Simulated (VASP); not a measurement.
# GaN (P6_3mc) in VASP: single point with PBEsol

Aim: the single point of GaN with PBEsol.

Program: VASP 6.6.1. These are calculated values, not measurements. Logs are shortened: lines on timing, memory, paths and dates and some standing lists are left out, and cuts for length are marked.

## Step 1: The cell of the first run

The structure is hexagonal, space group P6_3mc (No. 186). The conventional cell has a = 3.183 Å, b = 3.183 Å, c = 5.185 Å, α = 90.00°, β = 90.00°, γ = 120.00°. Ga (site symmetry 3m) has 4 N at 1.95 Å within 2.6 Å. N (site symmetry 3m) has 4 Ga at 1.95 Å within 2.6 Å.

## Step 2: Single point, PBEsol

INCAR reads:

```
PREC = Accurate
ENCUT = 520
EDIFF = 1E-6
ISMEAR = 0
SIGMA = 0.02
LREAL = F
LASPH = T
NELM = 60
ALGO = Normal
ISIF = 2
LWAVE = F
LCHARG = F
GGA = PS
NBANDS = 26
```

KPOINTS reads:

```
regular mesh
0
Gamma
  12 12 6
```

POSCAR reads:

```
GaN
1.0
    3.1825836047     -0.0000000029      0.0000000000
   -1.5912917998      2.7561982527      0.0000000000
    0.0000000000      0.0000000000      5.1854075368
Ga N
2 2
Direct
    0.3333333333      0.6666666667     -0.0008062893
    0.6666666667      0.3333333333      0.4991937107
    0.3333333333      0.6666666667      0.3758062893
    0.6666666667      0.3333333333      0.8758062893
```

Potentials or basis: VASP PAW PBE potentials, release 64 (Ga_d, N).

On the command line:

```bash
> cat potpaw_PBE.64/Ga_d/POTCAR potpaw_PBE.64/N/POTCAR > POTCAR
> mpirun -np 1 vasp_std > vasp.out
```

OUTCAR:

```text
PREC = Accurate
   ENCUT = 520
   EDIFF = 1E-6
   ISMEAR = 0
   LREAL = F
   LASPH = T
   NELM = 60
   ISIF = 2
   GGA = PS

 ion  position               nearest neighbor table
   1  0.333  0.667  0.999-   4 1.95   4 1.95   4 1.95   3 1.95
   2  0.667  0.333  0.499-   3 1.95   3 1.95   3 1.95   4 1.95
   3  0.333  0.667  0.376-   2 1.95   2 1.95   2 1.95   1 1.95
   4  0.667  0.333  0.876-   1 1.95   1 1.95   1 1.95   2 1.95

  LATTYP: Found a hexagonal cell.
 ALAT       =     3.1825836047
 C/A-ratio  =     1.6293075629

  Lattice vectors:

 A1 = (   3.1825836047,  -0.0000000029,   0.0000000000)
 A2 = (  -1.5912917998,   2.7561982527,   0.0000000000)
 A3 = (   0.0000000000,   0.0000000000,   5.1854075368)

Analysis of symmetry for initial positions (statically):
=====================================================================
 Subroutine PRICEL returns:
 Original cell was already a primitive cell.

 Routine SETGRP: Setting up the symmetry group for a
 hexagonal supercell.

 Subroutine GETGRP returns: Found 12 space group operations
 (whereof  6 operations were pure point group operations)
 out of a pool of 24 trial point group operations.

The static configuration has the point symmetry C_3v.
 The point group associated with its full space group is C_6v.

Analysis of symmetry for dynamics (positions and initial velocities):
=====================================================================
 Subroutine PRICEL returns:
 Original cell was already a primitive cell.

 Routine SETGRP: Setting up the symmetry group for a
 hexagonal supercell.

 Subroutine GETGRP returns: Found 12 space group operations
 (whereof  6 operations were pure point group operations)
 out of a pool of 24 trial point group operations.

The dynamic configuration has the point symmetry C_3v.
 The point group associated with its full space group is C_6v.

 Subroutine INISYM returns: Found 12 space group operations
 (whereof  6 operations are pure point group operations),
 and found     1 'primitive' translations

----------------------------------------------------------------------------------------

                                     Primitive cell

  volume of cell :      45.4855

  direct lattice vectors                    reciprocal lattice vectors
     3.182583605 -0.000000003  0.000000000     0.314210128  0.181409301  0.000000000
    -1.591291800  2.756198253  0.000000000     0.000000000  0.362818603  0.000000000
     0.000000000  0.000000000  5.185407537     0.000000000  0.000000000  0.192848873

  length of vectors
     3.182583605  3.182583605  5.185407537     0.362818603  0.362818603  0.192848873

  position of ions in fractional coordinates (direct lattice)
     0.333333333  0.666666667  0.999193711
     0.666666667  0.333333333  0.499193711
     0.333333333  0.666666667  0.375806289
     0.666666667  0.333333333  0.875806289

  ion indices of the primitive-cell ions
   primitive index   ion index
                 1           1
                 2           2
                 3           3
                 4           4

----------------------------------------------------------------------------------------

 KPOINTS: regular mesh

Automatic generation of k-mesh.
 Grid dimensions read from file:
 generate k-points for:   12   12    6

 Generating k-lattice:

  Cartesian coordinates                     Fractional coordinates (reciprocal lattice)
     0.026184177  0.015117442  0.000000000     0.083333333  0.000000000  0.000000000
     0.000000000  0.030234884  0.000000000     0.000000000  0.083333333  0.000000000
     0.000000000  0.000000000  0.032141479     0.000000000  0.000000000  0.166666667

  Length of vectors
     0.030234884  0.030234884  0.032141479

  Shift w.r.t. Gamma in fractional coordinates (k-lattice)
     0.000000000  0.000000000  0.000000000

 Subroutine IBZKPT returns following result:
 ===========================================

 Found     76 irreducible k-points:

 Following reciprocal coordinates:
            Coordinates               Weight
  0.000000  0.000000  0.000000      1.000000
  0.083333  0.000000  0.000000      6.000000
  0.166667  0.000000  0.000000      6.000000
  0.250000 -0.000000  0.000000      6.000000
  0.333333  0.000000  0.000000      6.000000
  0.416667  0.000000  0.000000      6.000000
[... 16 lines left out ...]
  0.250000 -0.000000  0.166667     12.000000
  0.333333  0.000000  0.166667     12.000000
 [... further k-points ...]
   k-points           NKPTS =     76   k-points in BZ     NKDIM =     76   number of bands    NBANDS=     26
   number of dos      NEDOS =    301   number of ions     NIONS =      4
   total plane-waves  NPLWV =  23040
   dimension x,y,z NGX =    24 NGY =   24 NGZ =   40
   dimension x,y,z NGXF=    48 NGYF=   48 NGZF=   80
   ions per type =               2   2
   NGX,Y,Z   is equivalent  to a cutoff of  12.54, 12.54, 12.82 a.u.
   NGXF,Y,Z  is equivalent  to a cutoff of  25.07, 25.07, 25.65 a.u.
 SYSTEM =  unknown system
   PREC   = accura    normal or accurate (medium, high low for compatibility)
   ISTART =      0    job   : 0-new  1-cont  2-samecut
   ICHARG =      2    charge: 1-file 2-atom 10-const
   ISPIN  =      1    spin polarized calculation?
   LNONCOLLINEAR =      F non collinear calculations
   LSORBIT =      F    spin-orbit coupling
   LASPH  =      T    aspherical Exc in radial PAW
   ENCUT  =  520.0 eV  38.22 Ry    6.18 a.u.   5.92  5.92  9.64*2*pi/ulx,y,z
   NELM   =     60;   NELMIN=  2; NELMDL= -5     # of ELM steps
   EDIFF  = 0.1E-05   stopping-criterion for ELM
   LREAL  =      F    real-space projection
   EDIFFG = 0.1E-04   stopping-criterion for IOM
   NSW    =      0    number of steps for IOM
   IBRION =     -1    ionic relax: 0-MD 1-quasi-New 2-CG
   NFREE  =      0    steps in history (QN), initial steepest desc. (CG)
   ISIF   =      2    stress and relaxation
   ISYM   =      2    0-nonsym 1-usesym 2-fastsym
   POTIM  = 0.5000    time-step for ionic-motion
   TEBEG  =    0.0;   TEEND  =   0.0 temperature during run
   PSTRESS=    0.0 pullay stress
   NELECT =      36.0000    total number of electrons
   NUPDOWN=      -1.0000    fix difference up-down
   EMIN   =  10.00;   EMAX   =-10.00  energy-range for DOS
   EFERMI =   0.00;   METHOD = LEGACY
   ISMEAR =     0;   SIGMA  =   0.02  broadening in eV -4-tet -1-fermi 0-gaus
   EFERMI_NEDOS =   21; number of points for ismear=-14 and -15
   IALGO  =     38    algorithm
   IMIX   =      4    mixing-type and parameters
     AMIX     =   0.40;   BMIX     =  1.00
     AMIX_MAG =   1.60;   BMIX_MAG =  1.00
  volume/ion in A,a.u.               =      11.37        76.74
  Fermi-wavevector in a.u.,A,eV,Ry     =   1.514321  2.861652 31.200446  2.293168
  Thomas-Fermi vector in A             =   2.623994
   LORBIT       =      0    0 simple, 1 ext, 2 COOP (PROOUT), +10 PAW based schemes
   GGA     = PS    functional components
   LHFCALC =     F    Hartree Fock is set to
   AEXX    =    0.0000 exact exchange contribution
   IVDW    =     0    specifies the selected vdW correction
   LEPSILON=     F    determine dielectric tensor
   LRPA    =     F    only Hartree local field effects (RPA)
 non-spin polarized calculation
 Gauss-broadening in eV      SIGMA  =   0.02
  energy-cutoff  :      520.00
  volume of cell :       45.49
 maximum number of plane-waves:      1248
 NGX is ok and might be reduce to    24
   NGX = 11   NGY = 11   NGZ = 19

 number of electron      35.9999993 magnetization

 Free energy of the ion-electron system (eV)
  ---------------------------------------------------
  ext. energy  EPLUGINS =         0.00000000
  ---------------------------------------------------
  free energy    TOTEN  =       -26.26860984 eV

  energy without entropy =      -26.26860984  energy(sigma->0) =      -26.26860984

 E-fermi :   5.3751     XC(G=0): -11.9285

 val. band max:        5.2366861337   @ k =   0.0000   0.0000   0.0000
 cond. band min:       7.1302361627   @ k =   0.0000   0.0000   0.0000
 fundamental gap:      1.8935500291
 Fermi energy:         5.3750663727

 k-point     1 :       0.0000    0.0000    0.0000
  band No.  band energies     occupation
      1     -10.7809      2.00000
      2      -9.8121      2.00000
      3      -8.1695      2.00000
      4      -8.1536      2.00000
      5      -8.1536      2.00000
      6      -8.0909      2.00000
[... 18 lines left out ...]
     25      16.8894      0.00000
     26      16.8894      0.00000

 k-point     2 :       0.0833    0.0000    0.0000
  band No.  band energies     occupation
      1     -10.7100      2.00000
      2      -9.7932      2.00000
      3      -8.1633      2.00000
      4      -8.1433      2.00000
      5      -8.1319      2.00000
      6      -8.0832      2.00000
[... 18 lines left out ...]
     25      16.5309      0.00000
     26      17.0460      0.00000

 k-point     3 :       0.1667    0.0000    0.0000
  band No.  band energies     occupation
      1     -10.5163      2.00000
      2      -9.7469      2.00000
      3      -8.1386      2.00000
      4      -8.1180      2.00000
      5      -8.0757      2.00000
      6      -8.0448      2.00000
[... 18 lines left out ...]
     25      16.5412      0.00000
     26      17.4078      0.00000

 k-point     4 :       0.2500   -0.0000    0.0000
  band No.  band energies     occupation
      1     -10.2579      2.00000
      2      -9.6957      2.00000
      3      -8.1129      2.00000
      4      -8.0929      2.00000
      5      -8.0285      2.00000
      6      -7.9859      2.00000
[... 18 lines left out ...]
     25      16.5641      0.00000
     26      17.8986      0.00000

 k-point     5 :       0.3333    0.0000    0.0000
  band No.  band energies     occupation
      1     -10.0213      2.00000
      2      -9.6582      2.00000
      3      -8.1005      2.00000
      4      -8.0802      2.00000
      5      -7.9980      2.00000
      6      -7.9352      2.00000
[... 18 lines left out ...]
     25      16.7230      0.00000
     26      18.3496      0.00000

 k-point     6 :       0.4167    0.0000    0.0000
  band No.  band energies     occupation
      1      -9.8720      2.00000
      2      -9.6395      2.00000
      3      -8.1018      2.00000
      4      -8.0776      2.00000
      5      -7.9844      2.00000
      6      -7.9340      2.00000
[... 427 lines left out ...]
 k-point    21 :       0.0833    0.0000    0.1667
  band No.  band energies     occupation
      1     -10.6293      2.00000
      2      -9.8246      2.00000
      3      -8.1539      2.00000
      4      -8.1414      2.00000
      5      -8.1197      2.00000
      6      -8.0895      2.00000
[... 18 lines left out ...]
     25      16.3798      0.00000
     26      16.7968      0.00000

 k-point    22 :       0.1667    0.0000    0.1667
  band No.  band energies     occupation
      1     -10.4436      2.00000
      2      -9.7703      2.00000
      3      -8.1349      2.00000
      4      -8.1146      2.00000
      5      -8.0773      2.00000
      6      -8.0454      2.00000
[... 18 lines left out ...]
     25      16.1406      0.00000
     26      17.1960      0.00000

 k-point    23 :       0.2500   -0.0000    0.1667
  band No.  band energies     occupation
      1     -10.1990      2.00000
      2      -9.7097      2.00000
      3      -8.1136      2.00000
      4      -8.0864      2.00000
      5      -8.0423      2.00000
      6      -7.9935      2.00000
[... 18 lines left out ...]
     25      16.2468      0.00000
     26      17.7201      0.00000

 k-point    24 :       0.3333    0.0000    0.1667
  band No.  band energies     occupation
      1      -9.9789      2.00000
      2      -9.6644      2.00000
      3      -8.1053      2.00000
      4      -8.0700      2.00000
      5      -8.0142      2.00000
      6      -7.9436      2.00000
[... 18 lines left out ...]
     25      16.4725      0.00000
     26      18.2897      0.00000

 [... further k-points ...]
[... 5 lines left out ...]
  --------------------------------------------------------------------------------------
  -------------------------------------------------------------------------------------
  Total       -0.0415027     -0.0415027     -0.0296327     -0.0000000      0.0000000      0.0000000
  in kB       -1.4618880     -1.4618880     -1.0437802     -0.0000000      0.0000000      0.0000000
  external PRESSURE =      -1.3225188 kB  Pullay stress =       0.0000000 kB

 VOLUME and BASIS-vectors are now :
 -----------------------------------------------------------------------------
  energy-cutoff  :      520.00
  volume of cell :       45.49
      direct lattice vectors                 reciprocal lattice vectors
     3.182583605 -0.000000003  0.000000000     0.314210128  0.181409301  0.000000000
    -1.591291800  2.756198253  0.000000000     0.000000000  0.362818603  0.000000000
     0.000000000  0.000000000  5.185407537     0.000000000  0.000000000  0.192848873

 POSITION                                       TOTAL-FORCE (eV/Angst)
 -----------------------------------------------------------------------------------
      0.00000      1.83747      5.18123        -0.000000      0.000000     -0.000336
      1.59129      0.91873      2.58852         0.000000     -0.000000     -0.000336
      0.00000      1.83747      1.94871        -0.000000      0.000000      0.000336
      1.59129      0.91873      4.54141         0.000000     -0.000000      0.000336
 -----------------------------------------------------------------------------------
    total drift:                               -0.000001     -0.000001     -0.000603

  FREE ENERGIE OF THE ION-ELECTRON SYSTEM (eV)
  ---------------------------------------------------
  free  energy   TOTEN  =       -26.2686098392 eV

  energy  without entropy=      -26.2686098392  energy(sigma->0) =      -26.26860984
```

Wall time 52 s (1 thread of Intel Xeon Platinum 8488C (Sapphire Rapids), shared host); peak memory 0.21 GiB.

Results:

| Item | Value |
| --- | --- |
| Free energy | -26.2686 eV |
| Pressure | -0.1 GPa |
| Band gap on the k mesh | 1.89 eV, direct |

Caveat: the PAW data sets were made with another functional, which shifts forces and pressure a little.
